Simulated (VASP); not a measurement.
A run of VASP 6.6.1 is set up as follows.

File INCAR:

```
SYSTEM = SiS2
  ALGO = Normal
  DIPOL = 0.5 0.5 0.500
  EDIFF = 1E-6
  ENCUT = 400
  GGA = PE
  GGA_COMPAT = .False.
  IDIPOL = 3
  ISIF = 2
  ISMEAR = 0
  IVDW = 12
  LASPH = .True.
  LCHARG = .True.
  LDIPOL = .True.
  LELF = .True.
  LREAL = .False.
  LVACPOTAV = .True.
  LVHAR = .True.
  LWAVE = .False.
  NBANDS = 44
  NELM = 120
  NELMDL = -8
  PREC = Accurate
  SIGMA = 0.05
```

Contents of KPOINTS:

```
k-points
0
Gamma
  5 4 1
  0 0 0
```

POSCAR

```
SiS2
1.0
    5.8719256730      0.0000000000      0.0000000000
    0.0000000000      7.6210983600      0.0000000000
    0.0000000000      0.0000000000     23.1845768093
S Si
8 4
Direct
    0.1886354389      0.6370214421      0.4313212220
    0.6886354389      0.8629785579      0.4313212220
    0.2123178534      0.1134805635      0.4415000087
    0.7123178534      0.3865194365      0.4415000087
    0.8190775850      0.6134784886      0.5585017247
    0.3190775850      0.8865215114      0.5585017247
    0.8427618336      0.1370147689      0.5686787780
    0.3427618336      0.3629852311      0.5686787780
    0.3506515184      0.8640852756      0.4666872768
    0.8506515184      0.6359147244      0.4666872768
    0.6807495906      0.3640829193      0.5333147026
    0.1807495906      0.1359170807      0.5333147026
```

Potentials or basis: VASP PAW PBE potentials, release 64 (S, Si).

Launch:

```console
$ cat potpaw_PBE.64/S/POTCAR potpaw_PBE.64/Si/POTCAR > POTCAR
$ mpirun -np 1 vasp_std > vasp.out
```

Task: Predict the band gap on the k mesh.

Result: 3.34 eV (least direct gap 3.54 eV).

Task: What does it give for the largest force?

Result: 0.045 eV/Å.

Forces on the atoms (eV/Å):
```
S   -0.012  0.022  0.021
S   -0.012 -0.022  0.021
S    0.005 -0.023  0.039
S    0.005  0.023  0.039
S   -0.005 -0.023 -0.039
S   -0.005  0.023 -0.039
S    0.012  0.022 -0.021
S    0.012 -0.022 -0.021
Si  -0.002  0.005  0.002
Si  -0.002 -0.005  0.002
Si   0.002  0.005 -0.002
Si   0.002 -0.005 -0.002
```

Cost: the PBE+D3(BJ) single point behind this (12 atoms in its input) took 15 min on one MPI rank of virtual AMD Turin. The host was shared with other jobs, which can slow a run.
